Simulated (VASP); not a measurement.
# Zn (P6_3/mmc) in VASP: single point with PBE

Aim: the single point of Zn with PBE.

All numbers are computed with VASP 6.6.1; they aren't measurements. Logs are shortened: lines on timing, memory, paths and dates and some standing lists are left out, and cuts for length are marked.

## 1. The cell of the first run

The structure is hexagonal, space group P6_3/mmc (No. 194). The conventional cell has a = 2.738 Å, b = 2.738 Å, c = 4.562 Å, α = 90.00°, β = 90.00°, γ = 120.00°. Zn (site symmetry -6m2) has 12 Zn at 2.74 to 2.78 Å within 3.6 Å.

## 2. Single point, PBE

File INCAR:

```
SYSTEM = Zn
PREC = Accurate
ENCUT = 500
EDIFF = 1E-6
ISMEAR = 0
SIGMA = 0.05
LREAL = .FALSE.
LASPH = .TRUE.
NELM = 120
ALGO = Normal
ISIF = 2
LWAVE = .FALSE.
LCHARG = .FALSE.
GGA = PE
NBANDS = 19
GGA_COMPAT = .FALSE.
```

File KPOINTS:

```
regular mesh
0
G
  8 8 4
  0 0 0
```

File POSCAR:

```
Zn
1.0
    2.7377563904      0.0000000000      0.0000000000
   -1.3688781952      2.3709665834      0.0000000000
    0.0000000000      0.0000000000      4.5619727857
Zn
2
Direct
    0.3333333333      0.6666666667      0.7500000000
    0.6666666667      0.3333333333      0.2500000000
```

Potentials or basis: VASP PAW PBE potentials, release 64 (Zn).

The run is started by

```console
> cat potpaw_PBE.64/Zn/POTCAR > POTCAR
> mpirun -np 1 vasp_std > vasp.out
```

OUTCAR:

```text
SYSTEM = Zn
   PREC = Accurate
   ENCUT = 500
   EDIFF = 1E-6
   ISMEAR = 0
   LREAL = .FALSE.
   LASPH = .TRUE.
   NELM = 120
   ISIF = 2
   GGA = PE

 ion  position               nearest neighbor table
   1  0.333  0.667  0.750-   2 2.78   2 2.78   2 2.78   2 2.78   2 2.78   2 2.78
   2  0.667  0.333  0.250-   1 2.78   1 2.78   1 2.78   1 2.78   1 2.78   1 2.78

  LATTYP: Found a hexagonal cell.
 ALAT       =     2.7377563904
 C/A-ratio  =     1.6663180120

  Lattice vectors:

 A1 = (   2.7377563904,   0.0000000000,   0.0000000000)
 A2 = (  -1.3688781952,   2.3709665834,   0.0000000000)
 A3 = (   0.0000000000,   0.0000000000,   4.5619727857)

Analysis of symmetry for initial positions (statically):
=====================================================================
 Subroutine PRICEL returns:
 Original cell was already a primitive cell.

 Routine SETGRP: Setting up the symmetry group for a
 hexagonal supercell.

 Subroutine GETGRP returns: Found 24 space group operations
 (whereof 12 operations were pure point group operations)
 out of a pool of 24 trial point group operations.

The static configuration has the point symmetry D_3d.
 The point group associated with its full space group is D_6h.

Analysis of symmetry for dynamics (positions and initial velocities):
=====================================================================
 Subroutine PRICEL returns:
 Original cell was already a primitive cell.

 Routine SETGRP: Setting up the symmetry group for a
 hexagonal supercell.

 Subroutine GETGRP returns: Found 24 space group operations
 (whereof 12 operations were pure point group operations)
 out of a pool of 24 trial point group operations.

The dynamic configuration has the point symmetry D_3d.
 The point group associated with its full space group is D_6h.

 Subroutine INISYM returns: Found 24 space group operations
 (whereof 12 operations are pure point group operations),
 and found     1 'primitive' translations

----------------------------------------------------------------------------------------

                                     Primitive cell

  volume of cell :      29.6124

  direct lattice vectors                    reciprocal lattice vectors
     2.737756390  0.000000000  0.000000000     0.365262594  0.210884457  0.000000000
    -1.368878195  2.370966583  0.000000000     0.000000000  0.421768914  0.000000000
     0.000000000  0.000000000  4.561972786     0.000000000  0.000000000  0.219203412

  length of vectors
     2.737756390  2.737756390  4.561972786     0.421768914  0.421768914  0.219203412

  position of ions in fractional coordinates (direct lattice)
[... 79 lines left out ...]
   EDIFF  = 0.1E-05   stopping-criterion for ELM
   LREAL  =      F    real-space projection
   EDIFFG = 0.1E-04   stopping-criterion for IOM
   NSW    =      0    number of steps for IOM
   IBRION =     -1    ionic relax: 0-MD 1-quasi-New 2-CG
   NFREE  =      0    steps in history (QN), initial steepest desc. (CG)
   ISIF   =      2    stress and relaxation
   ISYM   =      2    0-nonsym 1-usesym 2-fastsym
   POTIM  = 0.5000    time-step for ionic-motion
   TEBEG  =    0.0;   TEEND  =   0.0 temperature during run
   PSTRESS=    0.0 pullay stress
   NELECT =      24.0000    total number of electrons
   NUPDOWN=      -1.0000    fix difference up-down
   EMIN   =  10.00;   EMAX   =-10.00  energy-range for DOS
   EFERMI =   0.00;   METHOD = LEGACY
   ISMEAR =     0;   SIGMA  =   0.05  broadening in eV -4-tet -1-fermi 0-gaus
   EFERMI_NEDOS =   21; number of points for ismear=-14 and -15
   IALGO  =     38    algorithm
   IMIX   =      4    mixing-type and parameters
     AMIX     =   0.40;   BMIX     =  1.00
     AMIX_MAG =   1.60;   BMIX_MAG =  1.00
  volume/ion in A,a.u.               =      14.81        99.92
  Fermi-wavevector in a.u.,A,eV,Ry     =   1.526350  2.884384 31.698116  2.329746
  Thomas-Fermi vector in A             =   2.634396
   LORBIT       =      0    0 simple, 1 ext, 2 COOP (PROOUT), +10 PAW based schemes
   GGA     = PE    functional components
   LHFCALC =     F    Hartree Fock is set to
   AEXX    =    0.0000 exact exchange contribution
   IVDW    =     0    specifies the selected vdW correction
   LEPSILON=     F    determine dielectric tensor
   LRPA    =     F    only Hartree local field effects (RPA)
 non-spin polarized calculation
 Gauss-broadening in eV      SIGMA  =   0.05
  energy-cutoff  :      500.00
  volume of cell :       29.61
 maximum number of plane-waves:       768
 NGX is ok and might be reduce to    20

 number of electron      23.9999992 magnetization

 Free energy of the ion-electron system (eV)
  ---------------------------------------------------
  ext. energy  EPLUGINS =         0.00000000
  ---------------------------------------------------
  free energy    TOTEN  =        -2.23466750 eV

  energy without entropy =       -2.23425343  energy(sigma->0) =       -2.23446046

 E-fermi :   3.1791     XC(G=0): -11.7079

 val. band max:        3.1449067425   @ k =   0.5000   0.0000   0.5000
 cond. band min:       3.7750696147   @ k =   0.3750   0.1250   0.2500
 fundamental gap:      0.6301628723
 Fermi energy:         3.1791102599

 k-point     1 :       0.0000    0.0000    0.0000
  band No.  band energies     occupation
      1      -7.2950      2.00000
      2      -5.2403      2.00000
      3      -4.4876      2.00000
      4      -4.4052      2.00000
      5      -4.4052      2.00000
      6      -4.3209      2.00000
[... 505 lines left out ...]
      6      -4.1097      2.00000
[... 11 lines left out ...]
     18      14.8283      0.00000
     19      17.8658      0.00000

 [... further k-points ...]

------------------------ aborting loop because EDIFF is reached ----------------------------------------

  FORCE on cell =-STRESS in cart. coord.  units (eV):
  Direction    XX          YY          ZZ          XY          YZ          ZX
  --------------------------------------------------------------------------------------
  -------------------------------------------------------------------------------------
  Total        0.1372113      0.1372113      0.0422057      0.0000000      0.0000000      0.0000000
  in kB        7.4238200      7.4238200      2.2835399      0.0000000      0.0000000      0.0000000
  external PRESSURE =       5.7103933 kB  Pullay stress =       0.0000000 kB

 VOLUME and BASIS-vectors are now :
 -----------------------------------------------------------------------------
  energy-cutoff  :      500.00
  volume of cell :       29.61
      direct lattice vectors                 reciprocal lattice vectors
     2.737756390  0.000000000  0.000000000     0.365262594  0.210884457  0.000000000
    -1.368878195  2.370966583  0.000000000     0.000000000  0.421768914  0.000000000
     0.000000000  0.000000000  4.561972786     0.000000000  0.000000000  0.219203412

 POSITION                                       TOTAL-FORCE (eV/Angst)
 -----------------------------------------------------------------------------------
     -0.00000      1.58064      3.42148        -0.000000      0.000000      0.000000
      1.36888      0.79032      1.14049         0.000000     -0.000000      0.000000
 -----------------------------------------------------------------------------------
    total drift:                               -0.000000      0.000000     -0.000000

  FREE ENERGIE OF THE ION-ELECTRON SYSTEM (eV)
  ---------------------------------------------------
  free  energy   TOTEN  =        -2.2346674999 eV

  energy  without entropy=       -2.2342534266  energy(sigma->0) =       -2.23446046
```

Wall time 10 s (1 thread of Intel Xeon 8481C, shared host); peak memory 0.14 GiB.

What came out:

| Quantity | Value |
| --- | --- |
| Free energy | -2.2347 eV |
| Pressure | 0.6 GPa |
| Band gap on the k mesh | zero (bands 12 and 13 overlap by 3.44 eV) |

The gap in the log of VASP goes by the Fermi energy; the results here count the filled bands.